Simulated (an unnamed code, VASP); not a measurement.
YHgTe2 in VASP and in the unnamed code

```
Y Hg Te
1.0
     4.91920    0.00000    0.00000
     0.00000    4.91920    0.00000
     0.00000    0.00000    6.98497
Y Hg Te
1 1 2
Direct
  0.50000 0.50000 0.00000
  0.00000 0.00000 0.50000
  0.50000 0.00000 0.75984
  0.00000 0.50000 0.24016
```

Change from the starting cell: species swapped into the ZnGeAs2 type (P-4m2, No. 115).

Alike in both runs: task relaxation of cell and atoms; functional PBE; k mesh 10 × 10 × 8; occupations gaussian, width 0.1 eV; no spin polarisation.

|  | VASP | unnamed code |
| --- | --- | --- |
| version | VASP 6.6.1 | unnamed code |
| potentials or method | VASP PAW PBE potentials, release 64 (Y_sv, Hg, Te) | scalar-relativistic, plane waves, PAW |
| plane-wave cutoff (eV) | 600 | 420 |
| valence electrons in the cell | 35 | 63 |

```tsv
	VASP	unnamed code	unnamed code less VASP
gap on the k mesh at the Fermi level, each at its own relaxed structure (eV)	none	none	-
relaxed volume (Å³/atom)	42.57	42.46	-0.105
relaxed length of the cell vector where the two differ most in proportion (Å)	7.062	7.119	+0.0572
```

A gap of «none» marks a metal or a gap that the smearing closes. VASP's potentials hold 35 valence electrons a cell and the unnamed code's 63, so a difference there can come from the potentials and not from the codes.

Spin-orbit coupling is off throughout.

Cost of the runs:

|  | VASP | unnamed code |
| --- | --- | --- |
| wall time | not given | 8.5 min |
| run on | 1 core | 1 thread |
| processor | Intel Xeon 8259CL | Arm Neoverse V1 |
| launch command | `mpirun -np 1 vasp_std > vasp.out` | `dft run input.yaml --threads 1 --pin off --max-ram 2560MiB --backend cpu --events-out ev --progress --plain --runs-dir out` |

Each run was timed once on a shared host, so it is rough. The unnamed code's time covers its whole relaxation, of 7 steps. The unnamed code was a development build. These times show the scale of the cost.
